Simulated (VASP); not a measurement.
Wanted: the native input for a VASP 6.6.1 run.

```
Task                   : single point
Functional             : PBE
Potentials or basis    : VASP PAW PBE potentials, release 64 (Zn, O)
Cutoff                 : 600 eV
k mesh                 : 6 × 4 × 4
Occupations            : gaussian, width 0.1 eV
Spin                   : no spin polarisation
Dipole correction      : no
Further INCAR settings : ALGO = Normal; EDIFF = 1e-06; NBANDS = 46
```

The structure of ZnO lies in POSCAR:

```
ZnO
1.0
    3.2919766876      0.0000000000      0.0000000000
    0.0000000000      5.2713967538      0.0000000000
    0.0000000000      0.0000000000      5.6844585967
Zn O
4 4
Direct
    0.5000000000      0.0000000000      0.0000000000
    1.0000000000      0.5000000000      0.1666653000
    1.0000000000      0.0000000000      0.4999960000
    0.5000000000      0.5000000000      0.6666614000
    0.5000000000      0.6230000000      0.0000000000
    1.0000000000      0.1230000000      0.1666653000
    1.0000000000      0.6230000000      0.4999960000
    0.5000000000      0.1230000000      0.6666614000
```

One way to write it, as run:

INCAR

```
ALGO     = Normal         # electronic algorithm
EDIFF    = 1E-6           # SCF threshold, eV
ENCUT    = 600            # plane-wave cutoff, eV
GGA      = PE             # functional
GGA_COMPAT= False        
ISIF     = 2              # what is computed and relaxed
ISMEAR   = 0              # smearing method
LASPH    = True           # aspherical terms in the spheres
LCHARG   = False          # write CHGCAR
LREAL    = False          # projectors in reciprocal space
LWAVE    = False          # write WAVECAR
NBANDS   = 46             # bands
NELM     = 120            # most SCF steps
PREC     = Accurate       # precision mode
SIGMA    = 0.1            # smearing width, eV
```

KPOINTS

```
k-points
0
Gamma
  6 4 4
```

Potentials or basis: VASP PAW PBE potentials, release 64 (Zn, O).

The run is started by

```sh
$ cat potpaw_PBE.64/Zn/POTCAR potpaw_PBE.64/O/POTCAR > POTCAR
$ mpirun -np 1 vasp_std > vasp.out
```

Results of the run:

```json
{
 "Pressure": "0.6 GPa",
 "Largest force": "0.123 eV/Å",
 "Band gap on the k mesh": "0.73 eV"
}
```

Caveat: semilocal functionals underestimate gaps, and a narrow one can read as zero.

Run time: 4.4 min on 1 thread of Oxide Virtual Turin-like Processor, on a shared host, peak memory 0.27 GiB.
